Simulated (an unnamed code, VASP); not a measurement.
# Two plane-wave programs on SnO2

```
CELL_PARAMETERS angstrom
4.80234 0.00000 0.00000
0.00000 4.80235 0.00000
0.00000 0.00000 3.27231
ATOMIC_POSITIONS crystal
Sn 0.50000 0.50000 0.50000
Sn 0.00000 0.00000 0.00000
O 0.30657 0.30663 0.00000
O 0.80657 0.19337 0.50000
O 0.19343 0.80663 0.50000
O 0.69343 0.69337 0.00000
```

Alike in both runs: task single point; functional PBE; k mesh 6 × 6 × 8; occupations gaussian, width 0.05 eV; no spin polarisation.

|  | VASP | unnamed code |
| --- | --- | --- |
| version | VASP 6.6.1 | unnamed code |
| potentials or method | VASP PAW PBE potentials, release 64 (Sn_d, O) | scalar-relativistic, plane waves, PAW |
| plane-wave cutoff (eV) | 520 | 520 |
| valence electrons in the cell | 52 | 52 |

VASP gave:

* gap on the k mesh at the Fermi level (eV): 0.61
* least direct gap on the mesh (eV): 0.61
* pressure (GPa): 0.1
* traceless stress, the component that is largest in VASP (GPa): -1.87
* rms of the force components (eV/Å): 0.007

Question: What did the unnamed code give for the same quantities?

Answer: gap on the k mesh at the Fermi level (eV): 0.63; least direct gap on the mesh (eV): 0.63; pressure (GPa): -0.5; traceless stress, the component that is largest in VASP (GPa): -2.06; rms of the force components (eV/Å): 0.014.

Atom by atom the forces differ by 0.007 eV/Å (rms over components).

Time and hardware:

|  | VASP | unnamed code |
| --- | --- | --- |
| wall time | not given | 2.8 s |
| run on | 1 core | 2 threads |
| processor | Intel Xeon 6975P-C (Granite Rapids) | AMD EPYC 9R45 (Zen 5) |
| launch command | `mpirun -np 1 vasp_std > vasp.out` | `dft run input.yaml --threads 2 --pin off --max-ram 4096MiB --backend cpu --events-out ev --progress --plain --runs-dir out` |

Each time is that of a single run on a shared host, so it is rough. A time includes anything else that the run computed. The unnamed code was a development build.
